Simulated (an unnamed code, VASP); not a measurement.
One calculation of Cu, two programs

```
Cu
1.0
    -1.44279    1.29851    1.37608
     1.44279   -1.29851    1.37608
     1.44279    1.29851   -1.37608
Cu
1
Direct
  0.00000 0.00000 0.00000
```

Change from the starting cell: strain -0.1000 x Voigt [0, 1, 0, 0, 0, 0], atoms carried along.

Alike in both runs: task single point; functional r2SCAN; k mesh 24 × 24 × 24; occupations gaussian, width 0.15 eV; no spin polarisation.

|  | VASP | unnamed code |
| --- | --- | --- |
| version | VASP 6.6.1 | unnamed code |
| potentials or method | VASP PAW PBE potentials, release 64 (Cu) | scalar-relativistic, plane waves, PAW |
| plane-wave cutoff (eV) | 520 | 500 |
| valence electrons in the cell | 11 | 19 |

The unnamed code gave:

```
gap on the k mesh at the Fermi level (eV)                     : none
pressure (GPa)                                                : 22.7
traceless stress, the component that is largest in VASP (GPa) : -1.47
```

**Question.** What did VASP give for the same quantities?

**Answer.** gap on the k mesh at the Fermi level (eV): none; pressure (GPa): 23.6; traceless stress, the component that is largest in VASP (GPa): -1.48.

VASP's potentials were made for PBE, not for r2SCAN. A gap of «none» marks a metal or a gap that the smearing closes. The functional is the same, so the differences come from potentials, cutoffs and numerics. VASP's potentials hold 11 valence electrons a cell and the unnamed code's 19, so a difference there can come from the potentials and not from the codes.

How long it took:

|  | VASP | unnamed code |
| --- | --- | --- |
| wall time | not given | 22 s |
| run on | 1 core | 1 thread |
| processor | Intel Xeon Platinum 8488C (Sapphire Rapids) | Intel Xeon Platinum 8488C (Sapphire Rapids) |
| launch command | `mpirun -np 1 vasp_std > vasp.out` | `dft run input.yaml --threads 1 --pin off --max-ram 2560MiB --backend cpu --events-out ev --progress --plain --runs-dir out` |

Each time is that of a single run on a shared host, so it is rough. A time includes anything else that the run computed. The unnamed code was a development build. These times show the scale of the cost.
